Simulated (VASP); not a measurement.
# ZnO in VASP: further runs, part 2 of 2

VASP 6.6.1. Earlier steps stand in the parts before.

## Step 5: Single point, PBE

This run uses another cell than the first one.

INCAR

```
PREC     = Accurate       # precision mode
ENCUT    = 520            # plane-wave cutoff, eV
EDIFF    = 1E-6           # SCF threshold, eV
ISMEAR   = 0              # smearing method
SIGMA    = 0.02           # smearing width, eV
LREAL    = False          # projectors in reciprocal space
LASPH    = True           # aspherical terms in the spheres
NELM     = 120            # most SCF steps
ALGO     = Normal         # electronic algorithm
ISIF     = 2              # what is computed and relaxed
LWAVE    = False          # write WAVECAR
LCHARG   = True           # write CHGCAR
LDIPOL   = True         
IDIPOL   = 3            
DIPOL    = 0.5 0.5 0.500
GGA      = PE             # functional
LELF     = True           # ELF
LVHAR    = True         
LVACPOTAV= True         
NBANDS   = 16             # bands
GGA_COMPAT= False        
NELMDL   = -8
```

KPOINTS

```
regular mesh
0
Gamma
  9 9 1
```

POSCAR

```
ZnO
1.0
    3.3250000000      0.0000000000      0.0000000000
   -1.6625000000      2.8795344676      0.0000000000
    0.0000000000      0.0000000000     28.0000000000
Zn O
1 1
Direct
    0.3333333333      0.6666666667      0.5051071429
    0.6666666667      0.3333333333      0.4948928571
```

Potentials or basis: VASP PAW PBE potentials, release 64 (Zn, O).

Command:

```console
$ cat potpaw_PBE.64/Zn/POTCAR potpaw_PBE.64/O/POTCAR > POTCAR
$ mpirun -np 1 vasp_std > vasp.out
```

OUTCAR:

```text
PREC = Accurate
   ENCUT = 520
   EDIFF = 1E-6
   ISMEAR = 0
   LREAL = False
   LASPH = True
   NELM = 120
   ISIF = 2
   GGA = PE
   NELMDL = -8

 ion  position               nearest neighbor table
   1  0.333  0.667  0.505-   2 1.94   2 1.94   2 1.94
   2  0.667  0.333  0.495-   1 1.94   1 1.94   1 1.94

  LATTYP: Found a hexagonal cell.
 ALAT       =     3.3250000000
 C/A-ratio  =     8.4210526316

  Lattice vectors:

 A1 = (   3.3250000000,   0.0000000000,   0.0000000000)
 A2 = (  -1.6625000000,   2.8795344676,   0.0000000000)
 A3 = (   0.0000000000,   0.0000000000,  28.0000000000)

[... 405 lines left out ...]
  --------------------------------------------------------------------------------------
  -------------------------------------------------------------------------------------
  Total       -1.3024549     -1.3024549     -0.2862502      0.0000000     -0.0000000      0.0000000
  in kB       -7.7839729     -7.7839729     -1.7107414      0.0000000     -0.0000000      0.0000000
  external PRESSURE =      -5.7595624 kB  Pullay stress =       0.0000000 kB

 VOLUME and BASIS-vectors are now :
 -----------------------------------------------------------------------------
  energy-cutoff  :      520.00
  volume of cell :      268.08
      direct lattice vectors                 reciprocal lattice vectors
     3.325000000  0.000000000  0.000000000     0.300751880  0.173639179  0.000000000
    -1.662500000  2.879534468  0.000000000     0.000000000  0.347278357  0.000000000
     0.000000000  0.000000000 28.000000000     0.000000000  0.000000000  0.035714286

 POSITION                                       TOTAL-FORCE (eV/Angst)
 -----------------------------------------------------------------------------------
     -0.00000      1.91969     14.14300         0.000000     -0.000000     -0.933602
      1.66250      0.95984     13.85700        -0.000000      0.000000      0.933602
 -----------------------------------------------------------------------------------
    total drift:                                0.000002     -0.000001     -0.001632

  FREE ENERGIE OF THE ION-ELECTRON SYSTEM (eV)
  ---------------------------------------------------
  free  energy   TOTEN  =        -8.3408548157 eV

  energy  without entropy=       -8.3408548157  energy(sigma->0) =       -8.34085482

 vacuum level on the upper side and lower side of the slab        -0.289         1.431
```

It took 2.1 min on 1 thread of Intel Xeon (Emerald Rapids), shared host; peak memory 0.39 GiB.

What came out:

- Free energy: -8.3409 eV
- Largest force: 0.934 eV/Å
- Band gap on the k mesh: 1.56 eV

Forces in eV/Å, atoms in the order of the input:
```
Zn   0.000  0.000 -0.934
O    0.000  0.000  0.934
```

## Step 6: Single point, PBE

This run uses another cell than the first one.

INCAR

```
SYSTEM = ZnO
  PREC = Accurate
  ENCUT = 520
  EDIFF = 1E-6
  ISMEAR = 0
  SIGMA = 0.02
  LREAL = .FALSE.
  LASPH = .TRUE.
  NELM = 120
  ALGO = Normal
  ISIF = 2
  LWAVE = .FALSE.
  LCHARG = .FALSE.
  LDIPOL = .TRUE.
  IDIPOL = 3
  DIPOL = 0.5 0.5 0.500
  GGA = PE
  NBANDS = 16
  GGA_COMPAT = .FALSE.
  NELMDL = -8
```

KPOINTS

```
Automatic mesh
0
G
  9 9 1
  0 0 0
```

POSCAR

```
ZnO
1.0
    3.4090000000      0.0000000000      0.0000000000
   -1.7045000000      2.9522806015      0.0000000000
    0.0000000000      0.0000000000     28.0000000000
Zn O
1 1
Direct
    0.3333333333      0.6666666667      0.5127500000
    0.6666666667      0.3333333333      0.4872500000
```

Potentials or basis: VASP PAW PBE potentials, release 64 (Zn, O).

Command:

```console
$ cat potpaw_PBE.64/Zn/POTCAR potpaw_PBE.64/O/POTCAR > POTCAR
$ mpirun -np 1 vasp_std > vasp.out
```

OUTCAR:

```text
SYSTEM = ZnO
   PREC = Accurate
   ENCUT = 520
   EDIFF = 1E-6
   ISMEAR = 0
   LREAL = .FALSE.
   LASPH = .TRUE.
   NELM = 120
   ISIF = 2
   GGA = PE
   NELMDL = -8

 ion  position               nearest neighbor table
   1  0.333  0.667  0.513-   2 2.09   2 2.09   2 2.09
   2  0.667  0.333  0.487-   1 2.09   1 2.09   1 2.09

  LATTYP: Found a hexagonal cell.
 ALAT       =     3.4090000000
 C/A-ratio  =     8.2135523614

  Lattice vectors:

 A1 = (   3.4090000000,   0.0000000000,   0.0000000000)
 A2 = (  -1.7045000000,   2.9522806015,   0.0000000000)
 A3 = (   0.0000000000,   0.0000000000,  28.0000000000)

Analysis of symmetry for initial positions (statically):
=====================================================================
 Subroutine PRICEL returns:
 Original cell was already a primitive cell.

 Routine SETGRP: Setting up the symmetry group for a
 hexagonal supercell.

 Subroutine GETGRP returns: Found  6 space group operations
 (whereof  6 operations were pure point group operations)
 out of a pool of 24 trial point group operations.

[... 157 lines left out ...]
 cond. band min:      -4.2201152766   @ k =   0.0000   0.0000   0.0000
 fundamental gap:      1.1702774314
 Fermi energy:        -5.3010210639

 k-point     1 :       0.0000    0.0000    0.0000
  band No.  band energies     occupation
      1     -21.4827      2.00000
      2     -10.6396      2.00000
      3     -10.6396      2.00000
      4     -10.4432      2.00000
      5     -10.1745      2.00000
      6     -10.1745      2.00000
[... 205 lines left out ...]
      3     -10.3130      2.00000
      4     -10.3118      2.00000
      5     -10.0978      2.00000
      6      -9.8555      2.00000
[... 8 lines left out ...]
     15       4.4880      0.00000
     16       4.5364      0.00000

------------------------ aborting loop because EDIFF is reached ----------------------------------------

 vacuum level on the upper side and lower side of the slab       (xc-potential included)        -1.838         1.825

  FORCE on cell =-STRESS in cart. coord.  units (eV):
  Direction    XX          YY          ZZ          XY          YZ          ZX
  --------------------------------------------------------------------------------------
  -------------------------------------------------------------------------------------
  Total       -3.5082038     -3.5082038     -2.0364317     -0.0000000      0.0000000     -0.0000000
  in kB      -19.9458582    -19.9458582    -11.5781128     -0.0000000      0.0000000     -0.0000000
  external PRESSURE =     -17.1566097 kB  Pullay stress =       0.0000000 kB

 VOLUME and BASIS-vectors are now :
 -----------------------------------------------------------------------------
  energy-cutoff  :      520.00
  volume of cell :      281.80
      direct lattice vectors                 reciprocal lattice vectors
     3.409000000  0.000000000  0.000000000     0.293341156  0.169360595  0.000000000
    -1.704500000  2.952280602  0.000000000     0.000000000  0.338721190  0.000000000
     0.000000000  0.000000000 28.000000000     0.000000000  0.000000000  0.035714286

 POSITION                                       TOTAL-FORCE (eV/Angst)
 -----------------------------------------------------------------------------------
     -0.00000      1.96819     14.35700        -0.000000      0.000000     -2.841892
      1.70450      0.98409     13.64300         0.000000     -0.000000      2.841892
 -----------------------------------------------------------------------------------
    total drift:                               -0.000003      0.000001     -0.001645

  FREE ENERGIE OF THE ION-ELECTRON SYSTEM (eV)
  ---------------------------------------------------
  free  energy   TOTEN  =        -7.4155088636 eV

  energy  without entropy=       -7.4155088636  energy(sigma->0) =       -7.41550886

 vacuum level on the upper side and lower side of the slab        -1.310         2.423
```

OSZICAR:

```text
N       E                     dE             d eps       ncg     rms          rms(c)
DAV:   1     0.110639905576E+03    0.11064E+03   -0.62694E+03   384   0.792E+02
DAV:   2     0.102596274931E+02   -0.10038E+03   -0.94677E+02   520   0.186E+02
DAV:   3    -0.936380318555E+01   -0.19623E+02   -0.19316E+02   392   0.796E+01
[... 19 lines left out ...]
DAV:  23    -0.741549549631E+01   -0.19610E-04   -0.18023E-06   416   0.888E-03    0.257E-03
DAV:  24    -0.741550350805E+01   -0.80117E-05   -0.29191E-07   360   0.441E-03    0.120E-03
DAV:  25    -0.741550611933E+01   -0.26113E-05   -0.17038E-07   352   0.247E-03    0.278E-04
DAV:  26    -0.741550843200E+01   -0.23127E-05   -0.57363E-08   336   0.124E-03    0.135E-04
DAV:  27    -0.741550886364E+01   -0.43163E-06   -0.15406E-08   384   0.121E-03
   1 F= -.74155089E+01 E0= -.74155089E+01  d E =-.592788E-12
```

It took 2.4 min on 1 thread of Intel Xeon 8481C, shared host; peak memory 0.41 GiB.

What came out:

* Free energy: -7.4155 eV
* Largest force: 2.842 eV/Å
* Band gap on the k mesh: 1.17 eV

Forces in eV/Å, atoms in the order of the input:
```
Zn   0.000  0.000 -2.842
O    0.000  0.000  2.842
```

## Step 7: Summary

| cell | gap on the mesh (eV) | largest force (eV/Å) |
| --- | --- | --- |
| a = 3.114, b = 3.114, c = 28.000 Å, angles 90.0, 90.0, 120.0°, 2 atoms, atomic positions A | 1.23 | 0.81 |
| a = 3.241, b = 3.241, c = 28.000 Å, angles 90.0, 90.0, 120.0°, 2 atoms, atomic positions B | 0.34 | 3.89 |
| a = 3.241, b = 3.241, c = 28.000 Å, angles 90.0, 90.0, 120.0°, 2 atoms, atomic positions C | 0.70 | 3.28 |
| a = 3.325, b = 3.325, c = 28.000 Å, angles 90.0, 90.0, 120.0°, 2 atoms, atomic positions D | 1.56 | 0.93 |
| a = 3.409, b = 3.409, c = 28.000 Å, angles 90.0, 90.0, 120.0°, 2 atoms, atomic positions E | 1.17 | 2.84 |

Alike in all rows: task single point; level PBE; potentials or basis VASP PAW PBE potentials, release 64 (Zn, O); no spin polarisation; k mesh 9 × 9 × 1; cutoff (eV) 520; smearing gaussian 0.02 eV.

Caveats: semilocal functionals underestimate gaps, and a narrow one can read as zero (at least some runs).

Absolute energies hang on the potentials; compare differences alone.
